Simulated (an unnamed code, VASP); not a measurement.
## One calculation of Cs2CdSi, two programs

```
CELL_PARAMETERS angstrom
7.17026 0.00000 0.00000
0.00000 7.17026 0.00000
0.00000 0.00000 3.60562
ATOMIC_POSITIONS crystal
Cs 0.00000 0.50000 0.50000
Cs 0.50000 0.00000 0.50000
Cd 0.50000 0.50000 0.50000
Si 0.00000 0.00000 0.00000
```

Alike in both runs: functional PBE; k mesh 8 × 8 × 14; occupations gaussian, width 0.1 eV; no spin polarisation.

The unnamed code relaxed the structure, and its values are those at the end. VASP's run is a single point on that final structure, the one shown.

|  | VASP | unnamed code |
| --- | --- | --- |
| version | VASP 6.6.1 | unnamed code |
| potentials or method | VASP PAW PBE potentials, release 64 (Cs_sv, Cd, Si) | scalar-relativistic, plane waves, PAW |
| plane-wave cutoff (eV) | 520 | 420 |
| valence electrons in the cell | 34 | 42 |

```tsv
	VASP	unnamed code	unnamed code less VASP
gap on the k mesh at the Fermi level (eV)	none	none	-
pressure (GPa)	0.0	0.0	-0.03
```

A gap of «none» marks a metal or a gap that the smearing closes. With one functional, cell and mesh, what is left measures potentials, basis and numerics. VASP's potentials hold 34 valence electrons a cell and the unnamed code's 42, so a difference there can come from the potentials and not from the codes.

Spin-orbit coupling is off throughout.

Cost of the runs:

- unnamed code: 124 s of wall time on 1 thread of an Arm Neoverse V2, started by `dft run input.yaml --threads 1 --pin off --max-ram 2048MiB --backend cpu --events-out ev --progress --plain --runs-dir out`.

Each time is that of a single run on a host shared with other jobs, which can slow it. The unnamed code's time covers its whole relaxation, of 4 steps. The unnamed code was a development build. These times show the scale of the cost.
